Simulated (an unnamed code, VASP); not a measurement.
Two plane-wave programs on TiBr2F

```
Ti Br F
1.0
     5.06453    0.00000    0.00000
    -2.53226    4.38601    0.00000
     0.00000    0.00000    3.93227
Ti Br F
1 2 1
Direct
  0.00000 0.00000 0.50000
  0.33333 0.66667 0.50000
  0.66667 0.33333 0.50000
  0.00000 0.00000 0.00000
```

Alike in both runs: functional PBE; k mesh 6 × 6 × 4; occupations gaussian, width 0.1 eV; collinear spin.

The unnamed code relaxed the structure, and its values are those at the end. VASP's run is a single point on that final structure, the one shown.

```csv
,VASP,unnamed code
version,VASP 6.6.1,unnamed code
potentials or method,"VASP PAW PBE potentials, release 64 (Ti_sv, Br, F)","scalar-relativistic, plane waves, PAW"
plane-wave cutoff (eV),520,420
valence electrons in the cell,33,33
```

The unnamed code gave:

```
gap on the k mesh at the Fermi level (eV)                     : none
pressure (GPa)                                                : 0.0
net moment per atom (μB)                                      : 0.25
size of the moment on the site where the two differ most (μB) : 0.76
```

Which values does VASP return?

gap on the k mesh at the Fermi level (eV): none; pressure (GPa): 0.1; net moment per atom (μB): 0.25; size of the moment on the site where the two differ most (μB): 0.98.

Site moments also hang on the region over which each program counts them. A gap of «none» marks a metal or a gap that the smearing closes.

The k mesh is coarse, so the values compare programs but aren't converged.

Run times:

|  | unnamed code | VASP |
| --- | --- | --- |
| wall time | 5.5 min | not given |
| run on | 1 thread | 1 core |
| processor | Intel Xeon at 2.5 GHz (Skylake/Cascade Lake) | Intel Xeon 8259CL |
| launch command | `dft run input.yaml --threads 1 --pin off --max-ram 2560MiB --backend cpu --events-out ev --progress --plain --runs-dir out` | `mpirun -np 1 vasp_std > vasp.out` |

Each time is that of a single run on a host shared with other jobs, which can slow it. The unnamed code's time covers its whole relaxation, of 15 steps. The unnamed code was a development build.
